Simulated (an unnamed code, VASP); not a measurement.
# MgS in VASP and in the unnamed code

```
CELL_PARAMETERS angstrom
3.63027 0.00000 0.00000
-1.81514 3.14391 0.00000
0.00000 0.00000 6.12924
ATOMIC_POSITIONS crystal
Mg 0.00000 0.00000 0.50000
Mg 0.00000 0.00000 0.00000
S 0.33333 0.66667 0.25000
S 0.66667 0.33333 0.75000
```

Alike in both runs: functional PBEsol; k mesh 6 × 6 × 4; occupations gaussian, width 0.02 eV; no spin polarisation.

The unnamed code relaxed the structure, and its values are those at the end. VASP's run is a single point on that final structure, the one shown.

|  | VASP | unnamed code |
| --- | --- | --- |
| version | VASP 6.6.1 | unnamed code |
| potentials or method | VASP PAW PBE potentials, release 64 (Mg, S), cutoff 520 eV | scalar-relativistic, plane waves, PAW |
| valence electrons in the cell | 16 | 32 |

VASP gave:

- gap on the k mesh at the Fermi level (eV): 3.35
- least direct gap on the mesh (eV): 3.51
- pressure (GPa): -0.2

Q: Which values does the unnamed code return?

A: gap on the k mesh at the Fermi level (eV): 3.34; least direct gap on the mesh (eV): 3.50; pressure (GPa): 0.0.

VASP's potentials were made for PBE, not for PBEsol. The functional is the same, so the differences come from potentials, cutoffs and numerics. VASP's potentials hold 16 valence electrons a cell and the unnamed code's 32, so a difference there can come from the potentials and not from the codes.

Run times:

- unnamed code: 6.9 s of wall time on 1 thread of an Arm Neoverse N1, started by `dft run input.yaml --threads 1 --pin off --max-ram 2560MiB --backend cpu --events-out ev --progress --plain --runs-dir out`.

Each time is that of a single run on a host shared with other jobs, which can slow it. The unnamed code's time covers its whole relaxation, of 2 steps. The unnamed code was a development build. These times show the scale of the cost.
